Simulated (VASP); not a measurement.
# BeAs3: relaxation of cell and atoms with PBE

The system is BeAs3.

```
CELL_PARAMETERS angstrom
8.11658 0.00000 0.00000
-4.05829 7.02916 0.00000
0.00000 0.00000 3.62635
ATOMIC_POSITIONS crystal
Be 0.33333 0.66667 0.25000
Be 0.66667 0.33333 0.75000
As 0.77053 0.54105 0.25000
As 0.22947 0.77053 0.75000
As 0.45895 0.22947 0.25000
As 0.22947 0.45895 0.75000
As 0.77053 0.22947 0.25000
As 0.54105 0.77053 0.75000
```

| Item | Value |
| --- | --- |
| Program | VASP 6.6.1 |
| Task | relaxation of cell and atoms |
| Functional | PBE |
| Potentials or basis | VASP PAW PBE potentials, release 64 (Be, As) |
| Cutoff | 600 eV |
| k mesh | 6 × 6 × 10 |
| Occupations | gaussian, width 0.1 eV |
| Spin | no spin polarisation |
| Dipole correction | no |
| Further INCAR settings | ALGO = Normal; EDIFF = 1e-06; IBRION = 2; EDIFFG = -0.01; NSW = 100; ISIF = 3 |

```
Relaxed volume                        : 26.36 Å³/atom
Relaxed cell                          : a = 8.234 Å, b = 8.234 Å, c = 3.591 Å, α = 90.00°, β = 90.00°, γ = 120.00°
Space group after relaxing (to 0.1 Å) : P6_3/mmc (No. 194)
Energy gained by relaxing             : 1.1 meV/atom
Ionic steps                           : 16
Pressure after relaxing               : 0.0 GPa
Band gap on the k mesh                : zero (bands 17 and 18 overlap by 3.52 eV)
```

The path:
```
step  energy change (eV)  largest force (eV/Å)  pressure (GPa)  volume (Å³)
   1              0.0000                0.0952            0.13       206.89
   2             -0.0056                0.0841           -0.29       207.54
   3             -0.0056                0.0716           -0.26       207.49
   4             -0.0078                0.0024            0.09       206.47
   5             -0.0078                0.0004            0.08       206.50
   6             -0.0079                0.0147            0.04       206.74
   7             -0.0080                0.0252            0.02       206.90
   8             -0.0082                0.0160            0.04       207.16
   9             -0.0084                0.0078            0.11       207.82
  10             -0.0086                0.0023            0.09       208.10
  11             -0.0088                0.0145            0.01       208.96
  12             -0.0086                0.0473           -0.15       210.69
  13             -0.0088                0.0238           -0.04       209.46
  14             -0.0089                0.0168           -0.03       209.86
  15             -0.0089                0.0103           -0.02       210.19
  16             -0.0090                0.0019            0.00       210.85
```

Final structure:
```yaml
crystal:
  lattice:
    - [8.23418, 0.00000, 0.00000]
    - [-4.11709, 7.13101, 0.00000]
    - [0.00000, 0.00000, 3.59096]
  atoms:
    - { symbol: Be, position: [0.33333, 0.66667, 0.25000] }
    - { symbol: Be, position: [0.66667, 0.33333, 0.75000] }
    - { symbol: As, position: [0.76958, 0.53917, 0.25000] }
    - { symbol: As, position: [0.23042, 0.76958, 0.75000] }
    - { symbol: As, position: [0.46083, 0.23042, 0.25000] }
    - { symbol: As, position: [0.23042, 0.46083, 0.75000] }
    - { symbol: As, position: [0.76958, 0.23042, 0.25000] }
    - { symbol: As, position: [0.53917, 0.76958, 0.75000] }
```

Levels at points of the mesh, in eV from the Fermi level:
```tsv
k point	band 14	band 15	band 16	band 17	band 18	band 19	band 20	band 21	band 22
(0.00, 0.00, 0.00)	-3.14	-0.20	0.79	0.79	1.05	1.05	1.19	1.19	2.06
(0.50, 0.00, 0.00)	-2.33	0.27	0.57	0.83	0.88	1.17	1.40	1.45	1.80
(0.00, 0.00, 0.50)	-3.87	-1.93	-1.93	-1.93	-1.93	1.84	1.84	2.18	2.18
(0.50, 0.00, 0.50)	-3.26	-2.42	-2.42	-2.35	-2.35	1.71	1.71	1.81	1.81
```

It took 51 min on 1 thread of Intel Xeon 8259CL (shared host), peak memory 0.53 GiB.

Caveat: this functional lacks dispersion, which binds layers or chains, so the pressure and a relaxed spacing across them are unreliable.
